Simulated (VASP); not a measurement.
Write the native input for VASP 6.6.1 that does the following.

| Property | Result |
| --- | --- |
| Task | single point |
| Functional | PBE |
| Potentials or basis | VASP PAW PBE potentials, release 64 (Sc_sv, B, Sb) |
| Cutoff | 500 eV |
| k mesh | 6 × 6 × 2 |
| Occupations | gaussian, width 0.1 eV |
| Spin | no spin polarisation |
| Dipole correction | no |
| Further INCAR settings | ALGO = Normal; EDIFF = 1e-06; NBANDS = 29 |

The structure of Sc2BSb3 lies in POSCAR:

```
Sc2BSb3
1.0
    3.9510648056      0.0000000000      0.0000000000
   -1.9755324028      3.4217224936      0.0000000000
    0.0000000000      0.0000000000     10.2921741006
Sc B Sb
2 1 3
Direct
    0.3333333333      0.6666666667      0.8315949461
    0.6666666667      0.3333333333      0.1727479647
    0.3333333333      0.6666666667      0.5746409567
    0.3333333333      0.6666666667      0.3541675660
    0.6666666667      0.3333333333      0.6426785762
    0.0000000000      0.0000000000      0.0041699903
```

The input as run:

INCAR

```
SYSTEM = Sc2BSb3
ALGO = Normal
EDIFF = 1E-6
ENCUT = 500
GGA = PE
GGA_COMPAT = .FALSE.
ISIF = 2
ISMEAR = 0
LASPH = .TRUE.
LCHARG = .TRUE.
LELF = .TRUE.
LREAL = .FALSE.
LVHAR = .TRUE.
LWAVE = .FALSE.
NBANDS = 29
NELM = 120
PREC = Accurate
SIGMA = 0.1
```

KPOINTS

```
k-points
0
G
  6 6 2
  0 0 0
```

Potentials or basis: VASP PAW PBE potentials, release 64 (Sc_sv, B, Sb).

Command:

```sh
$ cat potpaw_PBE.64/Sc_sv/POTCAR potpaw_PBE.64/B/POTCAR potpaw_PBE.64/Sb/POTCAR > POTCAR
$ mpirun -np 1 vasp_std > vasp.out
```

Results of the run:

```yaml
Pressure: 0.1 GPa
Largest_force: 0.176 eV/Å
Band_gap_on_the_k_mesh: zero (bands 20 and 21 overlap by 0.73 eV)
```

Caveat: spin-orbit coupling is left out, which moves the levels of the heavy elements.

It took 2.5 min on 1 thread of Intel(R) Xeon(R) Processor (Emerald Rapids) (shared host), peak memory 0.27 GiB.
